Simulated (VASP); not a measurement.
# MgB2 (P6/mmm) in VASP: single point with PBEsol

Aim: the single point of MgB2 with PBEsol.

Program: VASP 6.6.1. These are calculated values, not measurements. Logs are shortened: lines on timing, memory, paths and dates and some standing lists are left out, and cuts for length are marked.

**1. The cell of the first run**

The structure is hexagonal, space group P6/mmm (No. 191). Conventional cell: a = 3.063 Å, b = 3.063 Å, c = 3.521 Å, α = 90.00°, β = 90.00°, γ = 120.00°. Mg (site symmetry 6/mmm) has 12 B at 2.50 Å and 6 Mg at 3.06 Å within 3.3 Å. Within 2.3 Å of B (site symmetry -6m2) lie 3 B at 1.77 Å.

**2. Single point, PBEsol**

INCAR

```
  ALGO = Normal
  EDIFF = 1E-6
  ENCUT = 840
  GGA = PS
  GGA_COMPAT = F
  ISIF = 2
  ISMEAR = 0
  LASPH = T
  LCHARG = T
  LELF = T
  LREAL = F
  LVHAR = T
  LWAVE = F
  NBANDS = 15
  NELM = 120
  PREC = Accurate
  SIGMA = 0.1
```

KPOINTS

```
k-points
0
Gamma
  6 6 6
```

POSCAR

```
MgB2
1.0
    3.0627620600      0.0000000000      0.0000000000
   -1.5313810300      2.6524297500      0.0000000000
    0.0000000000      0.0000000000      3.5208704800
Mg B
1 2
Direct
    0.0000000000      0.0000000000      0.0000000000
    0.6666666700      0.3333333300      0.5000000000
    0.3333333300      0.6666666700      0.5000000000
```

Potentials or basis: VASP PAW PBE potentials, release 64 (Mg_sv, B).

Started as:

```console
$ cat potpaw_PBE.64/Mg_sv/POTCAR potpaw_PBE.64/B/POTCAR > POTCAR
$ mpirun -np 1 vasp_std > vasp.out
```

OUTCAR:

```text
EDIFF = 1E-6
   ENCUT = 840
   GGA = PS
   ISIF = 2
   ISMEAR = 0
   LASPH = T
   LREAL = F
   NELM = 120
   PREC = Accurate

 ion  position               nearest neighbor table
   1  0.000  0.000  0.000-
   2  0.667  0.333  0.500-   3 1.77   3 1.77   3 1.77
   3  0.333  0.667  0.500-   2 1.77   2 1.77   2 1.77

  LATTYP: Found a hexagonal cell.
 ALAT       =     3.0627620600
 C/A-ratio  =     1.1495736238

  Lattice vectors:

 A1 = (   3.0627620600,   0.0000000000,   0.0000000000)
 A2 = (  -1.5313810300,   2.6524297500,   0.0000000000)
 A3 = (   0.0000000000,   0.0000000000,   3.5208704800)

Analysis of symmetry for initial positions (statically):
=====================================================================
 Subroutine PRICEL returns:
 Original cell was already a primitive cell.

 Routine SETGRP: Setting up the symmetry group for a
 hexagonal supercell.

 Subroutine GETGRP returns: Found 24 space group operations
 (whereof 24 operations were pure point group operations)
 out of a pool of 24 trial point group operations.

The static configuration has the point symmetry D_6h.

Analysis of symmetry for dynamics (positions and initial velocities):
=====================================================================
 Subroutine PRICEL returns:
 Original cell was already a primitive cell.

 Routine SETGRP: Setting up the symmetry group for a
 hexagonal supercell.

 Subroutine GETGRP returns: Found 24 space group operations
 (whereof 24 operations were pure point group operations)
 out of a pool of 24 trial point group operations.

The dynamic configuration has the point symmetry D_6h.

 Subroutine INISYM returns: Found 24 space group operations
 (whereof 24 operations are pure point group operations),
 and found     1 'primitive' translations

----------------------------------------------------------------------------------------

                                     Primitive cell

  volume of cell :      28.6027

  direct lattice vectors                    reciprocal lattice vectors
     3.062762060  0.000000000  0.000000000     0.326502673  0.188506406  0.000000000
    -1.531381030  2.652429750  0.000000000     0.000000000  0.377012812  0.000000000
     0.000000000  0.000000000  3.520870480     0.000000000  0.000000000  0.284020672

  length of vectors
     3.062762060  3.062762060  3.520870480     0.377012813  0.377012812  0.284020672

  position of ions in fractional coordinates (direct lattice)
[... 93 lines left out ...]
   NUPDOWN=      -1.0000    fix difference up-down
   EMIN   =  10.00;   EMAX   =-10.00  energy-range for DOS
   EFERMI =   0.00;   METHOD = LEGACY
   ISMEAR =     0;   SIGMA  =   0.10  broadening in eV -4-tet -1-fermi 0-gaus
   EFERMI_NEDOS =   21; number of points for ismear=-14 and -15
   IALGO  =     38    algorithm
   IMIX   =      4    mixing-type and parameters
     AMIX     =   0.40;   BMIX     =  1.00
     AMIX_MAG =   1.60;   BMIX_MAG =  1.00
  volume/ion in A,a.u.               =       9.53        64.34
  Fermi-wavevector in a.u.,A,eV,Ry     =   1.348898  2.549047 24.756150  1.819526
  Thomas-Fermi vector in A             =   2.476529
   LORBIT       =      0    0 simple, 1 ext, 2 COOP (PROOUT), +10 PAW based schemes
   GGA     = PS    functional components
   LHFCALC =     F    Hartree Fock is set to
   AEXX    =    0.0000 exact exchange contribution
   IVDW    =     0    specifies the selected vdW correction
   LEPSILON=     F    determine dielectric tensor
   LRPA    =     F    only Hartree local field effects (RPA)
 non-spin polarized calculation
 Gauss-broadening in eV      SIGMA  =   0.10
  energy-cutoff  :      840.00
  volume of cell :       28.60
 maximum number of plane-waves:      1606
 NGX is ok and might be reduce to    30

 number of electron      16.0000002 magnetization

 Free energy of the ion-electron system (eV)
  ---------------------------------------------------
  ext. energy  EPLUGINS =         0.00000000
  ---------------------------------------------------
  free energy    TOTEN  =       -16.21758915 eV

  energy without entropy =      -16.21424585  energy(sigma->0) =      -16.21591750

 E-fermi :   5.1771     XC(G=0): -11.2420

 val. band max:        5.0079466731   @ k =   0.1667  -0.0000   0.5000
 cond. band min:       5.1774663052   @ k =   0.3333   0.1667   0.0000
 fundamental gap:      0.1695196321
 Fermi energy:         5.1771315470

 k-point     1 :       0.0000    0.0000    0.0000
  band No.  band energies     occupation
      1     -69.6274      2.00000
      2     -36.5737      2.00000
      3     -36.5737      2.00000
      4     -36.5586      2.00000
      5      -7.3330      2.00000
      6       2.1169      2.00000
      7       5.5995      0.00000
      8       5.5995      0.00000
      9       6.6768      0.00000
     10      11.5794      0.00000
     11      11.5794      0.00000
     12      13.5328      0.00000
     13      15.2722      0.00000
     14      17.9623      0.00000
[... 401 lines left out ...]
      2     -36.6057      2.00000
      3     -36.5810      2.00000
      4     -36.5611      2.00000
      5      -4.2726      2.00000
      6      -0.2421      2.00000
      7       0.8350      2.00000
      8       3.7671      2.00000
      9       6.4241      0.00000
     10      11.2392      0.00000
     11      14.5558      0.00000
     12      14.6534      0.00000
     13      16.9890      0.00000
     14      17.9063      0.00000
     15      18.9099      0.00000

 [... further k-points ...]

------------------------ aborting loop because EDIFF is reached ----------------------------------------

  FORCE on cell =-STRESS in cart. coord.  units (eV):
  Direction    XX          YY          ZZ          XY          YZ          ZX
  --------------------------------------------------------------------------------------
  -------------------------------------------------------------------------------------
  Total        0.2385588      0.2385588     -0.6571410     -0.0000000     -0.0000000      0.0000000
  in kB       13.3628406     13.3628406    -36.8096730     -0.0000000     -0.0000000      0.0000000
  external PRESSURE =      -3.3613306 kB  Pullay stress =       0.0000000 kB

 VOLUME and BASIS-vectors are now :
 -----------------------------------------------------------------------------
  energy-cutoff  :      840.00
  volume of cell :       28.60
      direct lattice vectors                 reciprocal lattice vectors
     3.062762060  0.000000000  0.000000000     0.326502673  0.188506406  0.000000000
    -1.531381030  2.652429750  0.000000000     0.000000000  0.377012812  0.000000000
     0.000000000  0.000000000  3.520870480     0.000000000  0.000000000  0.284020672

 POSITION                                       TOTAL-FORCE (eV/Angst)
 -----------------------------------------------------------------------------------
      0.00000      0.00000      0.00000         0.000000      0.000000      0.000000
      1.53138      0.88414      1.76044        -0.000000      0.000000      0.000000
     -0.00000      1.76829      1.76044        -0.000000     -0.000000      0.000000
 -----------------------------------------------------------------------------------
    total drift:                                0.000000     -0.000000     -0.000000

  FREE ENERGIE OF THE ION-ELECTRON SYSTEM (eV)
  ---------------------------------------------------
  free  energy   TOTEN  =       -16.2175891465 eV

  energy  without entropy=      -16.2142458524  energy(sigma->0) =      -16.21591750
```

OSZICAR:

```text
N       E                     dE             d eps       ncg     rms          rms(c)
DAV:   1     0.123973939615E+03    0.12397E+03   -0.12421E+04   840   0.166E+03
DAV:   2    -0.131922391981E+02   -0.13717E+03   -0.13057E+03  1008   0.379E+02
DAV:   3    -0.178556655206E+02   -0.46634E+01   -0.46069E+01  1291   0.651E+01
DAV:   4    -0.179216615683E+02   -0.65996E-01   -0.65989E-01   917   0.764E+00
DAV:   5    -0.179230315457E+02   -0.13700E-02   -0.13700E-02  1168   0.902E-01    0.719E+00
DAV:   6    -0.164610145552E+02    0.14620E+01   -0.88274E-01   994   0.770E+00    0.314E+00
DAV:   7    -0.162213198580E+02    0.23969E+00   -0.40481E-01  1092   0.424E+00    0.848E-01
DAV:   8    -0.162184863634E+02    0.28335E-02   -0.36307E-02  1071   0.163E+00    0.184E-01
DAV:   9    -0.162175793839E+02    0.90698E-03   -0.37478E-03   973   0.412E-01    0.536E-02
DAV:  10    -0.162175887761E+02   -0.93921E-05   -0.88519E-05  1001   0.837E-02    0.379E-02
DAV:  11    -0.162175906770E+02   -0.19010E-05   -0.33863E-05  1092   0.670E-02    0.134E-02
DAV:  12    -0.162175891189E+02    0.15582E-05   -0.41644E-06  1022   0.268E-02    0.241E-03
DAV:  13    -0.162175891465E+02   -0.27668E-07   -0.17336E-07   511   0.450E-03
   1 F= -.16217589E+02 E0= -.16215917E+02  d E =-.334329E-02
```

Wall time 28 s (1 thread of AMD EPYC 7R43 (Zen 3), shared host); peak memory 0.15 GiB.

Results:

| Property | Result |
| --- | --- |
| Free energy | -16.2176 eV |
| Pressure | -0.3 GPa |
| Band gap on the k mesh | zero (bands 8 and 9 overlap by 3.83 eV) |

Stress tensor (GPa, compression positive):
```
 1.34  0.00  0.00
 0.00  1.34  0.00
 0.00  0.00 -3.68
```

Caveat: the k points lie up to 0.39 Å⁻¹ apart, too coarse for converged energies and pressures of a metal; the PAW data sets were made with another functional, which shifts forces and pressure a little.

The gap in the log of VASP goes by the Fermi energy; the results here count the filled bands.